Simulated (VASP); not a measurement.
# Ir (P6_3/mmc) in VASP: single point with PBEsol

Aim: the single point of Ir with PBEsol.

Program: VASP 6.6.1. These are calculated values, not measurements. Logs are shortened: lines on timing, memory, paths and dates and some standing lists are left out, and cuts for length are marked.

**1. The cell of the first run**

It takes space group P6_3/mmc (No. 194, hexagonal). Conventional cell: a = 2.719 Å, b = 2.719 Å, c = 4.408 Å, α = 90.00°, β = 90.00°, γ = 120.00°. Ir (site symmetry -6m2) has 12 Ir at 2.71 to 2.72 Å within 3.6 Å.

This isn't the form of Ir at room conditions, which is fcc.

**2. Single point, PBEsol**

Contents of INCAR:

```
  ALGO = Normal
  EDIFF = 1E-7
  ENCUT = 520
  GGA = PS
  ISIF = 2
  ISMEAR = 0
  LASPH = True
  LCHARG = False
  LREAL = False
  LWAVE = False
  NBANDS = 16
  NELM = 80
  PREC = Accurate
  SIGMA = 0.1
```

Contents of KPOINTS:

```
k-points
0
Gamma
  18 18 10
```

Contents of POSCAR:

```
Ir
1.0
    2.7190660045      0.0000000000      0.0000000000
   -1.3595330022      2.3547802344      0.0000000000
    0.0000000000      0.0000000000      4.4083845971
Ir
2
Direct
    0.3333333333      0.6666666667      0.2500000000
    0.6666666667      0.3333333333      0.7500000000
```

Potentials or basis: VASP PAW PBE potentials, release 64 (Ir).

Launch:

```sh
cat potpaw_PBE.64/Ir/POTCAR > POTCAR
mpirun -np 1 vasp_std > vasp.out
```

OUTCAR:

```text
EDIFF = 1E-7
   ENCUT = 520
   GGA = PS
   ISIF = 2
   ISMEAR = 0
   LASPH = True
   LREAL = False
   NELM = 80
   PREC = Accurate

 ion  position               nearest neighbor table
   1  0.333  0.667  0.250-   2 2.71   2 2.71   2 2.71   2 2.71   2 2.71   2 2.71
   2  0.667  0.333  0.750-   1 2.71   1 2.71   1 2.71   1 2.71   1 2.71   1 2.71

  LATTYP: Found a hexagonal cell.
 ALAT       =     2.7190660045
 C/A-ratio  =     1.6212863497

  Lattice vectors:

 A1 = (   2.7190660045,   0.0000000000,   0.0000000000)
 A2 = (  -1.3595330022,   2.3547802344,   0.0000000000)
 A3 = (   0.0000000000,   0.0000000000,   4.4083845971)

Analysis of symmetry for initial positions (statically):
=====================================================================
 Subroutine PRICEL returns:
 Original cell was already a primitive cell.

 Routine SETGRP: Setting up the symmetry group for a
 hexagonal supercell.

 Subroutine GETGRP returns: Found 24 space group operations
 (whereof 12 operations were pure point group operations)
 out of a pool of 24 trial point group operations.

The static configuration has the point symmetry D_3d.
 The point group associated with its full space group is D_6h.

Analysis of symmetry for dynamics (positions and initial velocities):
=====================================================================
 Subroutine PRICEL returns:
 Original cell was already a primitive cell.

 Routine SETGRP: Setting up the symmetry group for a
 hexagonal supercell.

 Subroutine GETGRP returns: Found 24 space group operations
 (whereof 12 operations were pure point group operations)
 out of a pool of 24 trial point group operations.

The dynamic configuration has the point symmetry D_3d.
 The point group associated with its full space group is D_6h.

 Subroutine INISYM returns: Found 24 space group operations
 (whereof 12 operations are pure point group operations),
 and found     1 'primitive' translations

----------------------------------------------------------------------------------------

                                     Primitive cell

  volume of cell :      28.2260

  direct lattice vectors                    reciprocal lattice vectors
     2.719066005  0.000000000  0.000000000     0.367773345  0.212334040  0.000000000
    -1.359533002  2.354780234  0.000000000     0.000000000  0.424668080  0.000000000
     0.000000000  0.000000000  4.408384597     0.000000000  0.000000000  0.226840462

  length of vectors
     2.719066005  2.719066004  4.408384597     0.424668080  0.424668080  0.226840462

  position of ions in fractional coordinates (direct lattice)
     0.333333333  0.666666667  0.250000000
     0.666666667  0.333333333  0.750000000

  ion indices of the primitive-cell ions
   primitive index   ion index
                 1           1
                 2           2

----------------------------------------------------------------------------------------

 KPOINTS: k-points

Automatic generation of k-mesh.
 Grid dimensions read from file:
 generate k-points for:   18   18   10

 Generating k-lattice:

  Cartesian coordinates                     Fractional coordinates (reciprocal lattice)
     0.020431853  0.011796336  0.000000000     0.055555556  0.000000000  0.000000000
     0.000000000  0.023592671  0.000000000     0.000000000  0.055555556  0.000000000
     0.000000000  0.000000000  0.022684046     0.000000000  0.000000000  0.100000000

  Length of vectors
     0.023592671  0.023592671  0.022684046

  Shift w.r.t. Gamma in fractional coordinates (k-lattice)
     0.000000000  0.000000000  0.000000000

 Subroutine IBZKPT returns following result:
 ===========================================

 Found    222 irreducible k-points:

 Following reciprocal coordinates:
            Coordinates               Weight
  0.000000  0.000000  0.000000      1.000000
  0.055556  0.000000  0.000000      6.000000
  0.111111  0.000000  0.000000      6.000000
  0.166667  0.000000  0.000000      6.000000
  0.222222  0.000000  0.000000      6.000000
  0.277778  0.000000  0.000000      6.000000
[... 16 lines left out ...]
  0.333333  0.111111  0.000000     12.000000
  0.388889  0.111111  0.000000     12.000000
 [... further k-points ...]
   k-points           NKPTS =    222   k-points in BZ     NKDIM =    222   number of bands    NBANDS=     16
   number of dos      NEDOS =    301   number of ions     NIONS =      2
   total plane-waves  NPLWV =  14400
   dimension x,y,z NGX =    20 NGY =   20 NGZ =   36
   dimension x,y,z NGXF=    40 NGYF=   40 NGZF=   72
   ions per type =               2
   NGX,Y,Z   is equivalent  to a cutoff of  12.23, 12.23, 13.58 a.u.
   NGXF,Y,Z  is equivalent  to a cutoff of  24.46, 24.46, 27.15 a.u.
 SYSTEM =  unknown system
   PREC   = accura    normal or accurate (medium, high low for compatibility)
   ISTART =      0    job   : 0-new  1-cont  2-samecut
   ICHARG =      2    charge: 1-file 2-atom 10-const
   ISPIN  =      1    spin polarized calculation?
   LNONCOLLINEAR =      F non collinear calculations
   LSORBIT =      F    spin-orbit coupling
   LASPH  =      T    aspherical Exc in radial PAW
   ENCUT  =  520.0 eV  38.22 Ry    6.18 a.u.   5.06  5.06  8.20*2*pi/ulx,y,z
   NELM   =     80;   NELMIN=  2; NELMDL= -5     # of ELM steps
   EDIFF  = 0.1E-06   stopping-criterion for ELM
   LREAL  =      F    real-space projection
   EDIFFG = 0.1E-05   stopping-criterion for IOM
   NSW    =      0    number of steps for IOM
   IBRION =     -1    ionic relax: 0-MD 1-quasi-New 2-CG
   NFREE  =      0    steps in history (QN), initial steepest desc. (CG)
   ISIF   =      2    stress and relaxation
   ISYM   =      2    0-nonsym 1-usesym 2-fastsym
   POTIM  = 0.5000    time-step for ionic-motion
   TEBEG  =    0.0;   TEEND  =   0.0 temperature during run
   PSTRESS=    0.0 pullay stress
   NELECT =      18.0000    total number of electrons
   NUPDOWN=      -1.0000    fix difference up-down
   EMIN   =  10.00;   EMAX   =-10.00  energy-range for DOS
   EFERMI =   0.00;   METHOD = LEGACY
   ISMEAR =     0;   SIGMA  =   0.10  broadening in eV -4-tet -1-fermi 0-gaus
   EFERMI_NEDOS =   21; number of points for ismear=-14 and -15
   IALGO  =     38    algorithm
   IMIX   =      4    mixing-type and parameters
     AMIX     =   0.40;   BMIX     =  1.00
     AMIX_MAG =   1.60;   BMIX_MAG =  1.00
  volume/ion in A,a.u.               =      14.11        95.24
  Fermi-wavevector in a.u.,A,eV,Ry     =   1.409124  2.662858 27.016132  1.985630
  Thomas-Fermi vector in A             =   2.531212
   LORBIT       =      0    0 simple, 1 ext, 2 COOP (PROOUT), +10 PAW based schemes
   GGA     = PS    functional components
   LHFCALC =     F    Hartree Fock is set to
   AEXX    =    0.0000 exact exchange contribution
   IVDW    =     0    specifies the selected vdW correction
   LEPSILON=     F    determine dielectric tensor
   LRPA    =     F    only Hartree local field effects (RPA)
 non-spin polarized calculation
 Gauss-broadening in eV      SIGMA  =   0.10
  energy-cutoff  :      520.00
  volume of cell :       28.23
 maximum number of plane-waves:       780
   NGX = 11   NGY = 11   NGZ = 17

 number of electron      18.0000000 magnetization

 Free energy of the ion-electron system (eV)
  ---------------------------------------------------
  ext. energy  EPLUGINS =         0.00000000
  ---------------------------------------------------
  free energy    TOTEN  =       -19.49220373 eV

  energy without entropy =      -19.48219439  energy(sigma->0) =      -19.48719906

 E-fermi :  10.4202     XC(G=0): -14.1152

 val. band max:       10.4197406879   @ k =   0.3333   0.0000   0.4000
 cond. band min:      10.4212296526   @ k =   0.3889   0.0000   0.0000
 fundamental gap:      0.0014889648
 Fermi energy:        10.4201523518

 k-point     1 :       0.0000    0.0000    0.0000
  band No.  band energies     occupation
      1      -0.9289      2.00000
      2       2.1425      2.00000
      3       6.4232      2.00000
      4       6.5247      2.00000
      5       6.5247      2.00000
      6       7.1929      2.00000
[... 8 lines left out ...]
     15      26.8190      0.00000
     16      27.8991      0.00000

 k-point     2 :       0.0556    0.0000    0.0000
  band No.  band energies     occupation
      1      -0.8070      2.00000
      2       2.2520      2.00000
      3       6.1844      2.00000
      4       6.6276      2.00000
      5       6.7367      2.00000
      6       7.1243      2.00000
[... 8 lines left out ...]
     15      26.9818      0.00000
     16      28.0976      0.00000

 k-point     3 :       0.1111    0.0000    0.0000
  band No.  band energies     occupation
      1      -0.4510      2.00000
      2       2.5594      2.00000
      3       5.8536      2.00000
      4       6.8736      2.00000
      5       6.9318      2.00000
      6       7.0934      2.00000
[... 8 lines left out ...]
     15      27.4126      0.00000
     16      28.5198      0.00000

 k-point     4 :       0.1667    0.0000    0.0000
  band No.  band energies     occupation
      1       0.1079      2.00000
      2       2.9850      2.00000
      3       5.5306      2.00000
      4       6.3934      2.00000
      5       6.6386      2.00000
      6       7.4239      2.00000
[... 8 lines left out ...]
     15      27.6834      0.00000
     16      28.2297      0.00000
[... 324 lines left out ...]
 k-point    22 :       0.2778    0.1111    0.0000
  band No.  band energies     occupation
      1       2.5325      2.00000
      2       3.5672      2.00000
      3       4.1762      2.00000
      4       5.3827      2.00000
      5       6.2441      2.00000
      6       6.7317      2.00000
[... 8 lines left out ...]
     15      22.6059      0.00000
     16      25.4937      0.00000

 k-point    23 :       0.3333    0.1111    0.0000
  band No.  band energies     occupation
      1       2.9539      2.00000
      2       3.3439      2.00000
      3       3.7810      2.00000
      4       5.8308      2.00000
      5       6.1524      2.00000
      6       6.9849      2.00000
[... 8 lines left out ...]
     15      21.3400      0.00000
     16      24.9705      0.00000

 k-point    24 :       0.3889    0.1111    0.0000
  band No.  band energies     occupation
      1       3.1165      2.00000
      2       3.2103      2.00000
      3       3.5389      2.00000
      4       6.1221      2.00000
      5       6.2844      2.00000
      6       6.7897      2.00000
[... 8 lines left out ...]
     15      21.0165      0.00000
     16      23.7500      0.00000

 [... further k-points ...]

------------------------ aborting loop because EDIFF is reached ----------------------------------------

  FORCE on cell =-STRESS in cart. coord.  units (eV):
  Direction    XX          YY          ZZ          XY          YZ          ZX
  --------------------------------------------------------------------------------------
  -------------------------------------------------------------------------------------
  Total        0.1617653      0.1617653      0.1630525      0.0000000      0.0000000      0.0000000
  in kB        9.1821898      9.1821898      9.2552583      0.0000000      0.0000000      0.0000000
  external PRESSURE =       9.2065460 kB  Pullay stress =       0.0000000 kB

 VOLUME and BASIS-vectors are now :
 -----------------------------------------------------------------------------
  energy-cutoff  :      520.00
  volume of cell :       28.23
      direct lattice vectors                 reciprocal lattice vectors
     2.719066005  0.000000000  0.000000000     0.367773345  0.212334040  0.000000000
    -1.359533002  2.354780234  0.000000000     0.000000000  0.424668080  0.000000000
     0.000000000  0.000000000  4.408384597     0.000000000  0.000000000  0.226840462

 POSITION                                       TOTAL-FORCE (eV/Angst)
 -----------------------------------------------------------------------------------
     -0.00000      1.56985      1.10210         0.000000      0.000000      0.000000
      1.35953      0.78493      3.30629        -0.000000     -0.000000      0.000000
 -----------------------------------------------------------------------------------
    total drift:                               -0.000000      0.000000     -0.000000

  FREE ENERGIE OF THE ION-ELECTRON SYSTEM (eV)
  ---------------------------------------------------
  free  energy   TOTEN  =       -19.4922037296 eV

  energy  without entropy=      -19.4821943883  energy(sigma->0) =      -19.48719906
```

Wall time 2.2 min (1 thread of Intel Xeon 8259CL, shared host); peak memory 0.21 GiB.

Results:

| Property | Result |
| --- | --- |
| Free energy | -19.4922 eV |
| Pressure | 0.9 GPa |
| Band gap on the k mesh | zero (bands 9 and 10 overlap by 3.37 eV) |

Caveat: the PAW data sets were made with another functional, which shifts forces and pressure a little; spin-orbit coupling is left out, which moves the levels of the heavy elements.
